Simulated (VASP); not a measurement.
## LiSi7O15 (a cell with a defect): single point with PBE

The system is LiSi7O15 (a cell with a defect).

```xyz
23
Lattice="0.0000 5.0814 7.0944 5.0814 0.0000 7.0944 5.0814 5.0814 0.0000" Properties=species:S:1:pos:R:3 pbc="T T T"
Si    3.4886    3.4824    3.4412
Si    8.6068    8.7102   10.5479
Si    4.3266    0.9980    5.2439
Si    2.7346    6.0685    5.0802
Si    6.0994    3.9415    8.8600
Si    6.0850    9.2701    8.8380
Si    1.5029    1.6126    0.0681
Li    7.2462    6.6512    7.6723
O     4.5965    4.1032    2.4610
O     4.5862    3.4569    9.3457
O     6.1024    6.2201   12.6117
O     3.1500    4.5960    4.6277
O     9.2645    9.6719   11.6870
O     6.2657    3.1711    7.3709
O     6.4219    8.2885    7.6807
O     1.0223    0.7067    1.2700
O     6.3896    5.4716    8.8377
O     2.0877    3.0900    2.7328
O     7.1633    9.2858   10.1169
O     8.7936    6.3162    6.6456
O     3.0655    6.4086    6.6536
O     4.0851    2.1254    4.0973
O     8.3383    7.2094   11.1872
```

```json
{
 "Program": "VASP 6.6.1",
 "Task": "single point",
 "Functional": "PBE",
 "Potentials or basis": "VASP PAW PBE potentials, release 64 (Si, Li_sv, O)",
 "Cutoff": "650 eV",
 "k mesh": "1 × 1 × 1",
 "Occupations": "fermi-dirac, width 0.01 eV",
 "Spin": "no spin polarisation",
 "Dipole correction": "no",
 "Charge": "-1",
 "Further INCAR settings": "ALGO = Normal; EDIFF = 1e-06; NBANDS = 78; NELECT = 122.0"
}
```

| Property | Result |
| --- | --- |
| Largest force | 0.142 eV/Å |

Forces on the atoms (eV/Å):
```
Si  -0.009 -0.017  0.017
Si   0.020 -0.020  0.017
Si   0.047 -0.043 -0.084
Si   0.014 -0.022 -0.022
Si  -0.058 -0.077 -0.019
Si  -0.057  0.082  0.102
Si  -0.020  0.025 -0.018
Li   0.001 -0.013  0.012
O    0.050 -0.005 -0.007
O    0.053  0.028  0.027
O    0.003 -0.020 -0.007
O   -0.014  0.000 -0.025
O   -0.015  0.034 -0.004
O    0.001 -0.029  0.054
O    0.027 -0.054 -0.072
O    0.004 -0.031 -0.001
O    0.019  0.088 -0.046
O   -0.009  0.016  0.009
O   -0.015 -0.006 -0.008
O   -0.042  0.024  0.063
O    0.010  0.007  0.025
O   -0.001  0.008  0.011
O   -0.008  0.026 -0.024
```

Levels at points of the mesh, in eV from the Fermi level:
```
           k point  band 59  band 60  band 61  band 62  band 63  band 64
(0.00, 0.00, 0.00)    -0.60    -0.48    -0.28     3.51     5.81     6.45
```

Run time: 110 s on 1 thread of Intel Xeon 8481C (shared host), peak memory 0.74 GiB.

Caveat: the k points lie up to 0.98 Å⁻¹ apart, too coarse for converged energies, forces and pressures; the cell carries a net charge on a neutralising background, which shifts energy and pressure; the cell is charged against a uniform background, so pressure and absolute levels hang on convention.
